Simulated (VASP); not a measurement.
Al2TeP3: relaxation of cell and atoms with PBE

The system is Al2TeP3.

```
Al Te P
1.0
     6.03530    0.00000    0.00000
    -3.01765    5.22672    0.00000
     0.00000    0.00000    3.51866
Al Te P
2 1 3
Direct
  0.33333 0.66667 0.00000
  0.66667 0.33333 0.00000
  0.00000 0.00000 0.00000
  0.50000 0.00000 0.50000
  0.50000 0.50000 0.50000
  0.00000 0.50000 0.50000
```

The cell was generated, and may not be a known phase.

* Program: VASP 6.6.1
* Task: relaxation of cell and atoms
* Functional: PBE
* Potentials or basis: VASP PAW PBE potentials, release 64 (Al, Te, P)
* Cutoff: 600 eV
* k mesh: 6 × 6 × 10
* Occupations: gaussian, width 0.1 eV
* Spin: no spin polarisation
* Dipole correction: no
* Further INCAR settings: ALGO = Normal; EDIFF = 1e-06; IBRION = 2; EDIFFG = -0.01; NSW = 100; ISIF = 3

| Item | Value |
| --- | --- |
| Relaxed volume | 19.00 Å³/atom |
| Relaxed cell | a = 6.100 Å, b = 6.100 Å, c = 3.538 Å, α = 90.00°, β = 90.00°, γ = 120.00° |
| Space group after relaxing (to 0.1 Å) | P6/mmm (No. 191) |
| Energy gained by relaxing | 3.1 meV/atom |
| Ionic steps | 5 |
| Pressure after relaxing | 0.0 GPa |
| Band gap on the k mesh | zero (an odd number of electrons rules out a gap without spin polarisation) |

The path:
```csv
step,energy change (eV),largest force (eV/Å),pressure (GPa),volume (Å³)
1,0.0000,0.0000,2.06,111.00
2,-0.0146,0.0000,-0.72,114.86
3,-0.0174,0.0000,0.04,113.74
4,-0.0184,0.0000,0.02,113.91
5,-0.0186,0.0000,0.01,114.02
```

Final structure:
```
Al Te P
1.0
     6.10013    0.00000    0.00000
    -3.05006    5.28286    0.00000
     0.00000    0.00000    3.53818
Al Te P
2 1 3
Direct
  0.33333 0.66667 0.00000
  0.66667 0.33333 0.00000
  0.00000 0.00000 0.00000
  0.50000 0.00000 0.50000
  0.50000 0.50000 0.50000
  0.00000 0.50000 0.50000
```

Levels at points of the mesh, in eV from the Fermi level:
```csv
k point,band 9,band 10,band 11,band 12,band 13,band 14,band 15,band 16,band 17
"(0.00, 0.00, 0.00)",-0.18,-0.18,-0.09,-0.09,0.46,1.30,1.51,2.27,2.27
"(0.50, 0.00, 0.00)",-2.17,-1.89,-1.77,-1.57,-0.24,1.14,1.18,1.30,1.56
"(0.00, 0.00, 0.50)",-3.37,-3.33,-3.33,-3.08,-2.50,-2.50,1.81,1.81,1.95
"(0.50, 0.00, 0.50)",-3.42,-2.49,-1.43,-1.24,-0.99,-0.62,-0.27,0.02,1.55
```

It took 2.4 min on 1 thread of Intel(R) Xeon(R) Platinum 8488C (Sapphire Rapids), on a shared host, peak memory 0.32 GiB.

Caveat: spin-orbit coupling is left out, which moves the levels of the heavy elements; an odd number of electrons without spin polarisation forces a metal; a magnetic or distorted state may lie lower.
